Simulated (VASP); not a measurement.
# VN (l.b) (Fm-3m) in VASP: a series of runs

Runs on VN (l.b). Level: LDA. Tasks: single point, relaxation of cell and atoms.

Everything below comes from runs of VASP 6.6.1. Logs are shortened: lines on timing, memory, paths and dates and some standing lists are left out, and cuts for length are marked.

## Step 1: The cell of the first run

The structure is cubic, space group Fm-3m (No. 225). The conventional cell has a = 4.080 Å, b = 4.080 Å, c = 4.080 Å, α = 90.00°, β = 90.00°, γ = 90.00°. Within 2.7 Å of V (site symmetry m-3m) lie 6 N at 2.04 Å. N (site symmetry m-3m) has 6 V at 2.04 Å within 2.7 Å.

## Step 2: Single point, LDA

INCAR

```
ALGO = Normal ; EDIFF = 1E-6
ENCUT = 600 ; GGA_COMPAT = F
ISIF = 2 ; ISMEAR = 0
LASPH = T ; LCHARG = F
LREAL = F ; LWAVE = F
NBANDS = 16 ; NELM = 120
PREC = Accurate ; SIGMA = 0.1
```

KPOINTS

```
k-points
0
Gamma
  8 8 8
```

POSCAR

```
VN
1.0
    0.0000000000      2.0400000000      2.0400000000
    2.0400000000      0.0000000000      2.0400000000
    2.0400000000      2.0400000000      0.0000000000
V N
1 1
Direct
    0.0000000000      0.0000000000      0.0000000000
    0.5000000000      0.5000000000      0.5000000000
```

Potentials or basis: VASP PAW LDA potentials, release 64 (V_sv, N).

Run with:

```bash
$ cat potpaw_LDA.64/V_sv/POTCAR potpaw_LDA.64/N/POTCAR > POTCAR
$ mpirun -np 1 vasp_std > vasp.out
```

OUTCAR:

```text
EDIFF = 1E-6
   ENCUT = 600
   ISIF = 2
   ISMEAR = 0
   LASPH = T
   LREAL = F
   NELM = 120
   PREC = Accurate

 ion  position               nearest neighbor table
   1  0.000  0.000  0.000-   2 2.04   2 2.04   2 2.04   2 2.04   2 2.04   2 2.04
   2  0.500  0.500  0.500-   1 2.04   1 2.04   1 2.04   1 2.04   1 2.04   1 2.04

  LATTYP: Found a face centered cubic cell.
 ALAT       =     4.0800000000

  Lattice vectors:

 A1 = (   0.0000000000,   2.0400000000,   2.0400000000)
 A2 = (   2.0400000000,   0.0000000000,   2.0400000000)
 A3 = (   2.0400000000,   2.0400000000,   0.0000000000)

Analysis of symmetry for initial positions (statically):
=====================================================================
 Subroutine PRICEL returns:
 Original cell was already a primitive cell.

 Routine SETGRP: Setting up the symmetry group for a
 face centered cubic supercell.

 Subroutine GETGRP returns: Found 48 space group operations
 (whereof 48 operations were pure point group operations)
 out of a pool of 48 trial point group operations.

The static configuration has the point symmetry O_h .

Analysis of symmetry for dynamics (positions and initial velocities):
=====================================================================
 Subroutine PRICEL returns:
 Original cell was already a primitive cell.

 Routine SETGRP: Setting up the symmetry group for a
 face centered cubic supercell.

 Subroutine GETGRP returns: Found 48 space group operations
 (whereof 48 operations were pure point group operations)
 out of a pool of 48 trial point group operations.

The dynamic configuration has the point symmetry O_h .

 Subroutine INISYM returns: Found 48 space group operations
 (whereof 48 operations are pure point group operations),
 and found     1 'primitive' translations

----------------------------------------------------------------------------------------

                                     Primitive cell

  volume of cell :      16.9793

  direct lattice vectors                    reciprocal lattice vectors
     0.000000000  2.040000000  2.040000000    -0.245098039  0.245098039  0.245098039
     2.040000000  0.000000000  2.040000000     0.245098039 -0.245098039  0.245098039
     2.040000000  2.040000000  0.000000000     0.245098039  0.245098039 -0.245098039

  length of vectors
     2.884995667  2.884995667  2.884995667     0.424522257  0.424522257  0.424522257

  position of ions in fractional coordinates (direct lattice)
     0.000000000  0.000000000  0.000000000
     0.500000000  0.500000000  0.500000000

  ion indices of the primitive-cell ions
   primitive index   ion index
                 1           1
                 2           2

----------------------------------------------------------------------------------------

 KPOINTS: k-points

Automatic generation of k-mesh.
 Grid dimensions read from file:
 generate k-points for:    8    8    8

 Generating k-lattice:

  Cartesian coordinates                     Fractional coordinates (reciprocal lattice)
    -0.030637255  0.030637255  0.030637255     0.125000000  0.000000000  0.000000000
     0.030637255 -0.030637255  0.030637255     0.000000000  0.125000000  0.000000000
     0.030637255  0.030637255 -0.030637255     0.000000000  0.000000000  0.125000000

  Length of vectors
     0.053065282  0.053065282  0.053065282

  Shift w.r.t. Gamma in fractional coordinates (k-lattice)
     0.000000000  0.000000000  0.000000000

 Subroutine IBZKPT returns following result:
 ===========================================

 Found     29 irreducible k-points:

 Following reciprocal coordinates:
            Coordinates               Weight
  0.000000  0.000000  0.000000      1.000000
  0.125000  0.000000  0.000000      8.000000
  0.250000  0.000000  0.000000      8.000000
  0.375000  0.000000  0.000000      8.000000
  0.500000  0.000000  0.000000      4.000000
  0.125000  0.125000  0.000000      6.000000
[... 16 lines left out ...]
  0.500000  0.250000  0.125000     48.000000
 -0.375000  0.250000  0.125000     24.000000
 [... further k-points ...]
   k-points           NKPTS =     29   k-points in BZ     NKDIM =     29   number of bands    NBANDS=     16
   number of dos      NEDOS =    301   number of ions     NIONS =      2
   total plane-waves  NPLWV =  13824
   dimension x,y,z NGX =    24 NGY =   24 NGZ =   24
   dimension x,y,z NGXF=    48 NGYF=   48 NGZF=   48
   ions per type =               1   1
   NGX,Y,Z   is equivalent  to a cutoff of  13.83, 13.83, 13.83 a.u.
   NGXF,Y,Z  is equivalent  to a cutoff of  27.66, 27.66, 27.66 a.u.
 SYSTEM =  unknown system
   PREC   = accura    normal or accurate (medium, high low for compatibility)
   ISTART =      0    job   : 0-new  1-cont  2-samecut
   ICHARG =      2    charge: 1-file 2-atom 10-const
   ISPIN  =      1    spin polarized calculation?
   LNONCOLLINEAR =      F non collinear calculations
   LSORBIT =      F    spin-orbit coupling
   LASPH  =      T    aspherical Exc in radial PAW
   ENCUT  =  600.0 eV  44.10 Ry    6.64 a.u.   5.76  5.76  5.76*2*pi/ulx,y,z
   NELM   =    120;   NELMIN=  2; NELMDL= -5     # of ELM steps
   EDIFF  = 0.1E-05   stopping-criterion for ELM
   LREAL  =      F    real-space projection
   EDIFFG = 0.1E-04   stopping-criterion for IOM
   NSW    =      0    number of steps for IOM
   IBRION =     -1    ionic relax: 0-MD 1-quasi-New 2-CG
   NFREE  =      0    steps in history (QN), initial steepest desc. (CG)
   ISIF   =      2    stress and relaxation
   ISYM   =      2    0-nonsym 1-usesym 2-fastsym
   POTIM  = 0.5000    time-step for ionic-motion
   TEBEG  =    0.0;   TEEND  =   0.0 temperature during run
   PSTRESS=    0.0 pullay stress
   NELECT =      18.0000    total number of electrons
   NUPDOWN=      -1.0000    fix difference up-down
   EMIN   =  10.00;   EMAX   =-10.00  energy-range for DOS
   EFERMI =   0.00;   METHOD = LEGACY
   ISMEAR =     0;   SIGMA  =   0.10  broadening in eV -4-tet -1-fermi 0-gaus
   EFERMI_NEDOS =   21; number of points for ismear=-14 and -15
   IALGO  =     38    algorithm
   IMIX   =      4    mixing-type and parameters
     AMIX     =   0.40;   BMIX     =  1.00
     AMIX_MAG =   1.60;   BMIX_MAG =  1.00
  volume/ion in A,a.u.               =       8.49        57.29
  Fermi-wavevector in a.u.,A,eV,Ry     =   1.669266  3.154455 37.911932  2.786448
  Thomas-Fermi vector in A             =   2.754969
   LORBIT       =      0    0 simple, 1 ext, 2 COOP (PROOUT), +10 PAW based schemes
   GGA     = CA    functional components
   LHFCALC =     F    Hartree Fock is set to
   AEXX    =    0.0000 exact exchange contribution
   IVDW    =     0    specifies the selected vdW correction
   LEPSILON=     F    determine dielectric tensor
   LRPA    =     F    only Hartree local field effects (RPA)
 non-spin polarized calculation
 Gauss-broadening in eV      SIGMA  =   0.10
  energy-cutoff  :      600.00
  volume of cell :       16.98
 maximum number of plane-waves:       588
   NGX = 11   NGY = 11   NGZ = 11

 number of electron      18.0000006 magnetization

 Free energy of the ion-electron system (eV)
  ---------------------------------------------------
  ext. energy  EPLUGINS =         0.00000000
  ---------------------------------------------------
  free energy    TOTEN  =       -21.51575949 eV

  energy without entropy =      -21.50344608  energy(sigma->0) =      -21.50960279

 E-fermi :  12.2401     XC(G=0): -14.1373

 val. band max:       12.2116378479   @ k =   0.2500   0.0000   0.0000
 cond. band min:      12.2576111888   @ k =  -0.3750   0.2500   0.0000
 fundamental gap:      0.0459733409
 Fermi energy:        12.2400545600

 k-point     1 :       0.0000    0.0000    0.0000
  band No.  band energies     occupation
      1     -52.4580      2.00000
      2     -26.4914      2.00000
      3     -26.4914      2.00000
      4     -26.4914      2.00000
      5      -5.7697      2.00000
      6       9.9358      2.00000
[... 8 lines left out ...]
     15      26.2753      0.00000
     16      32.4664      0.00000

 k-point     2 :       0.1250    0.0000    0.0000
  band No.  band energies     occupation
      1     -52.4450      2.00000
      2     -26.5782      2.00000
      3     -26.4992      2.00000
      4     -26.4992      2.00000
      5      -5.4349      2.00000
      6       8.2715      2.00000
[... 8 lines left out ...]
     15      26.1693      0.00000
     16      32.0098      0.00000

 k-point     3 :       0.2500    0.0000    0.0000
  band No.  band energies     occupation
      1     -52.4134      2.00000
      2     -26.7832      2.00000
      3     -26.5180      2.00000
      4     -26.5180      2.00000
      5      -4.5392      2.00000
      6       5.9644      2.00000
[... 8 lines left out ...]
     15      25.5225      0.00000
     16      30.2228      0.00000

 k-point     4 :       0.3750    0.0000    0.0000
  band No.  band energies     occupation
      1     -52.3816      2.00000
      2     -26.9824      2.00000
      3     -26.5366      2.00000
      4     -26.5366      2.00000
      5      -3.4264      2.00000
      6       3.9576      2.00000
[... 8 lines left out ...]
     15      26.0353      0.00000
     16      28.0815      0.00000
[... 324 lines left out ...]
 k-point    22 :       0.3750    0.2500    0.1250
  band No.  band energies     occupation
      1     -52.3899      2.00000
      2     -26.8221      2.00000
      3     -26.6217      2.00000
      4     -26.5481      2.00000
      5      -4.0943      2.00000
      6       5.0484      2.00000
[... 8 lines left out ...]
     15      25.3852      0.00000
     16      27.7145      0.00000

 k-point    23 :       0.5000    0.2500    0.1250
  band No.  band energies     occupation
      1     -52.3643      2.00000
      2     -26.9273      2.00000
      3     -26.6748      2.00000
      4     -26.5759      2.00000
      5      -3.4289      2.00000
      6       4.3772      2.00000
[... 8 lines left out ...]
     15      25.1499      0.00000
     16      26.5550      0.00000

 k-point    24 :      -0.3750    0.2500    0.1250
  band No.  band energies     occupation
      1     -52.3537      2.00000
      2     -26.9730      2.00000
      3     -26.6887      2.00000
      4     -26.5928      2.00000
      5      -3.1272      2.00000
      6       4.0881      2.00000
[... 8 lines left out ...]
     15      25.4690      0.00000
     16      26.3411      0.00000

 [... further k-points ...]
[... 5 lines left out ...]
  --------------------------------------------------------------------------------------
  -------------------------------------------------------------------------------------
  Total       -0.9044312     -0.9044312     -0.9044312      0.0000000     -0.0000000      0.0000000
  in kB      -85.3425505    -85.3425505    -85.3425505      0.0000000     -0.0000000      0.0000000
  external PRESSURE =     -85.3425505 kB  Pullay stress =       0.0000000 kB

 VOLUME and BASIS-vectors are now :
 -----------------------------------------------------------------------------
  energy-cutoff  :      600.00
  volume of cell :       16.98
      direct lattice vectors                 reciprocal lattice vectors
     0.000000000  2.040000000  2.040000000    -0.245098039  0.245098039  0.245098039
     2.040000000  0.000000000  2.040000000     0.245098039 -0.245098039  0.245098039
     2.040000000  2.040000000  0.000000000     0.245098039  0.245098039 -0.245098039

 POSITION                                       TOTAL-FORCE (eV/Angst)
 -----------------------------------------------------------------------------------
      0.00000      0.00000      0.00000         0.000000      0.000000      0.000000
      2.04000      2.04000      2.04000         0.000000     -0.000000      0.000000
 -----------------------------------------------------------------------------------
    total drift:                                0.000000     -0.000000     -0.000000

  FREE ENERGIE OF THE ION-ELECTRON SYSTEM (eV)
  ---------------------------------------------------
  free  energy   TOTEN  =       -21.5157594887 eV

  energy  without entropy=      -21.5034460828  energy(sigma->0) =      -21.50960279
```

Wall time 3.6 s (1 thread of Intel Xeon 6975P-C (Granite Rapids), shared host); peak memory 0.13 GiB.

What came out:

```
Free energy            : -21.5158 eV
Pressure               : -8.5 GPa
Band gap on the k mesh : zero (band 9 reaches 12.82 eV, above the bottom of band 10 at 10.57 eV)
```

Caveat: the run has no spin polarisation.

(Part 1 of 3 ends here.)
